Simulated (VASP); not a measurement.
Runs of VASP 6.6.1 on Gd. The structure is that of space group Fm-3m (No. 225), or close to it. The cells are those of the table. This isn't the form of Gd at room conditions, which is hcp.

```csv
cell,gap on the mesh (eV),pressure (GPa),moment (μB)
"a = 3.504 Å, angles 60.0°, 1 atom",none,0.5,(c)
"a = 3.752 Å, angles 60.0°, 1 atom",none,-4.4,7.57
"a = 3.705 Å, angles 60.0°, 1 atom",none,(a),(d)
"a = 3.607 Å, angles 60.0°, 1 atom",none,-2.1,7.40
"a = 3.557 Å, angles 60.0°, 1 atom",none,-0.9,(b)
"a = 3.657 Å, angles 60.0°, 1 atom",none,-2.8,7.46
"a = 3.798 Å, angles 60.0°, 1 atom",none,-4.9,7.62
```

Alike in all rows: task single point; level PBEsol; potentials or basis VASP PAW PBE potentials, release 64 (Gd); spin collinear, ferromagnetic start; k mesh 10 × 10 × 10; cutoff (eV) 520; smearing fermi-dirac 0.1 eV.

**Question.** Fill in the values left out.

**Answer.** (a) -3.9; (b) 7.35; (c) 7.31; (d) 7.51.

Caveats: the PAW data sets were made with another functional, which shifts forces and pressure a little; spin-orbit coupling is left out, which moves the levels of the heavy elements; semilocal functionals describe open f shells poorly, which spoils levels, moments and volumes; the cell stands under tension (at least some runs).

A k mesh can miss the band edges, and the runs leave out spin-orbit coupling on Gd.

A gap of «none» marks levels without a gap at the run's occupations.

Run times: 7 timed runs behind this (PBEsol single point) took 83 s to 2.5 min of wall time each (median 2 min), on one MPI rank of Intel Xeon 8481C. Launch command: `mpirun -np 1 vasp_std > vasp.out`. The hosts were shared with other jobs, which can slow a run.
